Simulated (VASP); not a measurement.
Here is a VASP 6.6.1 calculation.

File INCAR:

```
SYSTEM = RuS
ALGO = Normal
EDIFF = 1E-6
ENCUT = 520
GGA = PE
ISIF = 2
ISMEAR = 0
ISPIN = 2
LASPH = .True.
LCHARG = .False.
LMAXMIX = 4
LORBIT = 11
LREAL = .False.
LWAVE = .False.
MAGMOM = 0.2 0.2
NBANDS = 21
NELM = 150
PREC = Accurate
SIGMA = 0.05
```

Contents of KPOINTS:

```
k-points
0
Gamma
  10 10 10
  0 0 0
```

Contents of POSCAR:

```
RuS
1.0
    0.0000000000      2.6005202394      2.6005202394
    2.6005202394      0.0000000000      2.6005202394
    2.6005202394      2.6005202394      0.0000000000
Ru S
1 1
Direct
    0.0000000000      0.0000000000      0.0000000000
    0.2500000000      0.2500000000      0.2500000000
```

Potentials or basis: VASP PAW PBE potentials, release 64 (Ru_pv, S).

Command:

```console
$ cat potpaw_PBE.64/Ru_pv/POTCAR potpaw_PBE.64/S/POTCAR > POTCAR
$ mpirun -np 1 vasp_std > vasp.out
```

Question: Predict the net moment.

Answer: 0.00 μB per cell.

Question: What does it give for the band gap on the k mesh?

Answer: Zero (filled and empty bands overlap).

Caveat: an empty level that is flat over the whole mesh can mark a ghost state of the potentials, or a narrow d or f band.

The PBE single point behind this (2 atoms in its input) took 87 s (wall time) on one MPI rank of AMD EPYC 7R43 (Zen 3). The machine was shared with other jobs, which can slow a run.
